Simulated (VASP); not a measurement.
# MoSeS (n.b) in VASP: single point with PBEsol

Aim: the single point of MoSeS (n.b) with PBEsol.

All numbers are computed with VASP 6.6.1; they aren't measurements. Logs are shortened: lines on timing, memory, paths and dates and some standing lists are left out, and cuts for length are marked.

## Step 1: The cell of the first run

The cell holds a slab with vacuum, 3 atoms: a = 3.237 Å, b = 3.237 Å, c = 25.160 Å, α = 90.00°, β = 90.00°, γ = 120.00°.

## Step 2: Single point, PBEsol

File INCAR:

```
PREC = Accurate
ENCUT = 400
EDIFF = 1E-6
ISMEAR = 0
SIGMA = 0.04
LREAL = False
LASPH = True
NELM = 120
ALGO = Normal
ISIF = 2
LWAVE = False
LCHARG = False
LDIPOL = True
IDIPOL = 3
DIPOL = 0.5 0.5 0.629
GGA = PS
NBANDS = 20
GGA_COMPAT = False
NELMDL = -8
```

File KPOINTS:

```
Automatic mesh
0
Gamma
  12 12 1
```

File POSCAR:

```
MoSeS
1.0
    3.2365698103      0.0000000000      0.0000000000
   -1.6182849051      2.8029516769      0.0000000000
    0.0000000000      0.0000000000     25.1600000000
S Mo Se
1 1 1
Direct
    0.3333333333      0.6666666667      0.5666139857
    0.6666666667      0.3333333333      0.6268293475
    0.3333333333      0.6666666667      0.6937901180
```

Potentials or basis: VASP PAW PBE potentials, release 64 (S, Mo_sv, Se).

Command:

```bash
$ cat potpaw_PBE.64/S/POTCAR potpaw_PBE.64/Mo_sv/POTCAR potpaw_PBE.64/Se/POTCAR > POTCAR
$ mpirun -np 1 vasp_std > vasp.out
```

OUTCAR:

```text
PREC = Accurate
   ENCUT = 400
   EDIFF = 1E-6
   ISMEAR = 0
   LREAL = False
   LASPH = True
   NELM = 120
   ISIF = 2
   GGA = PS
   NELMDL = -8

 ion  position               nearest neighbor table
   1  0.333  0.667  0.567-   2 2.41   2 2.41   2 2.41
   2  0.667  0.333  0.627-   1 2.41   1 2.41   1 2.41   3 2.52   3 2.52   3 2.52
   3  0.333  0.667  0.694-   2 2.52   2 2.52   2 2.52

  LATTYP: Found a hexagonal cell.
 ALAT       =     3.2365698103
 C/A-ratio  =     7.7736620789

  Lattice vectors:

 A1 = (   3.2365698103,   0.0000000000,   0.0000000000)
 A2 = (  -1.6182849051,   2.8029516769,   0.0000000000)
 A3 = (   0.0000000000,   0.0000000000,  25.1600000000)

Analysis of symmetry for initial positions (statically):
=====================================================================
 Subroutine PRICEL returns:
 Original cell was already a primitive cell.

 Routine SETGRP: Setting up the symmetry group for a
 hexagonal supercell.

 Subroutine GETGRP returns: Found  6 space group operations
 (whereof  6 operations were pure point group operations)
 out of a pool of 24 trial point group operations.

The static configuration has the point symmetry C_3v.

Analysis of symmetry for dynamics (positions and initial velocities):
=====================================================================
 Subroutine PRICEL returns:
 Original cell was already a primitive cell.

 Routine SETGRP: Setting up the symmetry group for a
 hexagonal supercell.

 Subroutine GETGRP returns: Found  6 space group operations
 (whereof  6 operations were pure point group operations)
 out of a pool of 24 trial point group operations.

The dynamic configuration has the point symmetry C_3v.

 Subroutine INISYM returns: Found  6 space group operations
 (whereof  6 operations are pure point group operations),
 and found     1 'primitive' translations

----------------------------------------------------------------------------------------

                                     Primitive cell

  volume of cell :     228.2502

  direct lattice vectors                    reciprocal lattice vectors
     3.236569810  0.000000000  0.000000000     0.308969081  0.178383382  0.000000000
    -1.618284905  2.802951677  0.000000000     0.000000000  0.356766764  0.000000000
     0.000000000  0.000000000 25.160000000     0.000000000  0.000000000  0.039745628

  length of vectors
     3.236569810  3.236569810 25.160000000     0.356766764  0.356766764  0.039745628

  position of ions in fractional coordinates (direct lattice)
     0.333333333  0.666666667  0.566613986
     0.666666667  0.333333333  0.626829347
     0.333333333  0.666666667  0.693790118
[... 81 lines left out ...]
   TEBEG  =    0.0;   TEEND  =   0.0 temperature during run
   PSTRESS=    0.0 pullay stress
   NELECT =      26.0000    total number of electrons
   NUPDOWN=      -1.0000    fix difference up-down
   EMIN   =  10.00;   EMAX   =-10.00  energy-range for DOS
   EFERMI =   0.00;   METHOD = LEGACY
   ISMEAR =     0;   SIGMA  =   0.04  broadening in eV -4-tet -1-fermi 0-gaus
   EFERMI_NEDOS =   21; number of points for ismear=-14 and -15
   IALGO  =     38    algorithm
   IMIX   =      4    mixing-type and parameters
     AMIX     =   0.40;   BMIX     =  1.00
     AMIX_MAG =   1.60;   BMIX_MAG =  1.00
  volume/ion in A,a.u.               =      76.08       513.44
  Fermi-wavevector in a.u.,A,eV,Ry     =   0.793589  1.499665  8.568721  0.629783
  Thomas-Fermi vector in A             =   1.899554
   LORBIT       =      0    0 simple, 1 ext, 2 COOP (PROOUT), +10 PAW based schemes
   GGA     = PS    functional components
   LHFCALC =     F    Hartree Fock is set to
   AEXX    =    0.0000 exact exchange contribution
   IVDW    =     0    specifies the selected vdW correction
   LEPSILON=     F    determine dielectric tensor
   LRPA    =     F    only Hartree local field effects (RPA)
 non-spin polarized calculation
 Gauss-broadening in eV      SIGMA  =   0.04
  energy-cutoff  :      400.00
  volume of cell :      228.25
 maximum number of plane-waves:      4176
 NGX is ok and might be reduce to    24
   NGX = 11   NGY = 11   NGZ = 83

 dipolmoment           0.000000      0.000000      0.000017 electrons x Angstroem

 number of electron      25.9999999 magnetization

 dipolmoment           0.000000      0.000000     -0.034817 electrons x Angstroem

 Free energy of the ion-electron system (eV)
  ---------------------------------------------------
  ext. energy  EPLUGINS =         0.00000000
  ---------------------------------------------------
  free energy    TOTEN  =       -22.47171431 eV

  energy without entropy =      -22.47171431  energy(sigma->0) =      -22.47171431

 E-fermi :  -2.3305     XC(G=0):  -3.1165

 val. band max:       -2.6776340158   @ k =   0.0000   0.0000   0.0000
 cond. band min:      -1.1321312940   @ k =   0.3333   0.3333   0.0000
 fundamental gap:      1.5455027218
 Fermi energy:        -2.3304551005

 k-point     1 :       0.0000    0.0000    0.0000
  band No.  band energies     occupation
      1     -63.3965      2.00000
      2     -37.5923      2.00000
      3     -37.3892      2.00000
      4     -37.3892      2.00000
      5     -16.9773      2.00000
      6     -15.6026      2.00000
[... 426 lines left out ...]
     19       4.4944      0.00000
     20       6.7305      0.00000

------------------------ aborting loop because EDIFF is reached ----------------------------------------

 vacuum level on the upper side and lower side of the slab       (xc-potential included)        -0.349         0.329

  FORCE on cell =-STRESS in cart. coord.  units (eV):
  Direction    XX          YY          ZZ          XY          YZ          ZX
  --------------------------------------------------------------------------------------
  -------------------------------------------------------------------------------------
  Total       -0.9534810     -0.9534810     -0.0653743     -0.0000000      0.0000000     -0.0000000
  in kB       -6.6928550     -6.6928550     -0.4588876     -0.0000000      0.0000000     -0.0000000
  external PRESSURE =      -4.6148659 kB  Pullay stress =       0.0000000 kB

 VOLUME and BASIS-vectors are now :
 -----------------------------------------------------------------------------
  energy-cutoff  :      400.00
  volume of cell :      228.25
      direct lattice vectors                 reciprocal lattice vectors
     3.236569810  0.000000000  0.000000000     0.308969081  0.178383382  0.000000000
    -1.618284905  2.802951677  0.000000000     0.000000000  0.356766764  0.000000000
     0.000000000  0.000000000 25.160000000     0.000000000  0.000000000  0.039745628

 POSITION                                       TOTAL-FORCE (eV/Angst)
 -----------------------------------------------------------------------------------
     -0.00000      1.86863     14.25601        -0.000000      0.000000      0.023270
      1.61828      0.93432     15.77103         0.000000     -0.000000     -0.074041
     -0.00000      1.86863     17.45576         0.000000      0.000000      0.050771
 -----------------------------------------------------------------------------------
    total drift:                               -0.000000      0.000000      0.000373

  FREE ENERGIE OF THE ION-ELECTRON SYSTEM (eV)
  ---------------------------------------------------
  free  energy   TOTEN  =       -22.4717143111 eV

  energy  without entropy=      -22.4717143111  energy(sigma->0) =      -22.47171431

 vacuum level on the upper side and lower side of the slab         2.636         3.332
```

OSZICAR:

```text
N       E                     dE             d eps       ncg     rms          rms(c)
DAV:   1     0.127175640046E+03    0.12718E+03   -0.11965E+04  1048   0.810E+02
DAV:   2    -0.138412021689E+02   -0.14102E+03   -0.13800E+03  1044   0.197E+02
DAV:   3    -0.236668069947E+02   -0.98256E+01   -0.97636E+01  1020   0.477E+01
[... 19 lines left out ...]
DAV:  23    -0.224716982303E+02   -0.82406E-05   -0.11821E-07   720   0.147E-03    0.191E-03
DAV:  24    -0.224717110879E+02   -0.12858E-04   -0.47730E-07   684   0.190E-03    0.502E-04
DAV:  25    -0.224717125683E+02   -0.14804E-05   -0.31939E-08   628   0.700E-04    0.459E-04
DAV:  26    -0.224717139471E+02   -0.13788E-05   -0.37034E-08   620   0.516E-04    0.142E-04
DAV:  27    -0.224717143111E+02   -0.36398E-06   -0.83562E-09   544   0.255E-04
   1 F= -.22471714E+02 E0= -.22471714E+02  d E =-.300821E-36
```

stdout:

```text
POSCAR found type information on POSCAR S MoSe
 POSCAR found :  3 types and       3 ions
 scaLAPACK will be used
 -----------------------------------------------------------------------------
|                                                                             |
|                                                                             |
|     You enforced a specific xc type in the INCAR file but a different       |
|     I HOPE YOU KNOW WHAT YOU ARE DOING!                                     |
|                                                                             |
 -----------------------------------------------------------------------------

 LDA part: xc-table for (Slater+PW92), standard interpolation
 POSCAR, INCAR and KPOINTS ok, starting setup
 FFT: planning ... GRIDC
 FFT: planning ... GRID_SOFT
 FFT: planning ... GRID
 WAVECAR not read
 entering main loop
```

Run time: 74 s. Hardware: 1 thread of Intel Xeon 6975P-C (Granite Rapids), shared host; peak memory 0.3 GiB.

Results:

- Free energy: -22.4717 eV
- Largest force: 0.074 eV/Å
- Band gap on the k mesh: 1.55 eV, indirect (least direct gap 1.59 eV)

Forces on the atoms (eV/Å):
```
S    0.000  0.000  0.023
Mo   0.000  0.000 -0.074
Se   0.000  0.000  0.051
```

Levels at points of the mesh, in eV from the valence-band top:
```tsv
k point	band 11	band 12	band 13	band 14	band 15	band 16
(0.00, 0.00, 0.00)	-1.26	-1.26	0.00	2.84	2.84	3.22
(0.50, 0.00, 0.00)	-1.87	-0.79	-0.65	2.09	2.53	3.73
```

Caveat: the PAW data sets were made with another functional, which shifts forces and pressure a little.
